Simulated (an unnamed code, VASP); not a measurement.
## AgI6: VASP beside the unnamed code

```
CELL_PARAMETERS angstrom
0.00000 5.35497 5.35497
5.35497 0.00000 5.35497
5.35497 5.35497 0.00000
ATOMIC_POSITIONS crystal
Ag 0.00000 0.00000 0.00000
I 0.50000 0.50000 0.00000
I 0.50000 0.00000 0.50000
I 0.00000 0.00000 0.50000
I 0.00000 0.50000 0.00000
I 0.00000 0.50000 0.50000
I 0.50000 0.00000 0.00000
```

Change from the starting cell: species swapped into the Zn6Mo type (Fm-3m, No. 225).

Alike in both runs: task relaxation of cell and atoms; functional PBE; k mesh 6 × 6 × 6; occupations gaussian, width 0.1 eV; no spin polarisation.

|  | VASP | unnamed code |
| --- | --- | --- |
| version | VASP 6.6.1 | unnamed code |
| potentials or method | VASP PAW PBE potentials, release 64 (Ag, I) | scalar-relativistic, plane waves, PAW |
| plane-wave cutoff (eV) | 600 | 420 |
| valence electrons in the cell | 53 | 121 |

VASP gave:

```
gap on the k mesh at the Fermi level, each at its own relaxed structure (eV)  : none
relaxed volume (Å³/atom)                                                      : 38.29
relaxed length of the cell vector where the two differ most in proportion (Å) : 7.237
```

Which values does the unnamed code return?

gap on the k mesh at the Fermi level, each at its own relaxed structure (eV): none; relaxed volume (Å³/atom): 38.36; relaxed length of the cell vector where the two differ most in proportion (Å): 7.241.

A gap of «none» marks a metal or a gap that the smearing closes. VASP's potentials hold 53 valence electrons a cell and the unnamed code's 121, so a difference there can come from the potentials and not from the codes.

Neither program's run includes spin-orbit coupling.

Time and hardware:

- unnamed code: 141 s of wall time on 1 thread of an Arm Neoverse V1, started by `dft run input.yaml --threads 1 --pin off --max-ram 2048MiB --backend cpu --events-out ev --progress --plain --runs-dir out`.

Each time is that of a single run on a shared host, so it is rough. The unnamed code's time covers its whole relaxation, of 6 steps. The unnamed code was a development build. These times show the scale of the cost.
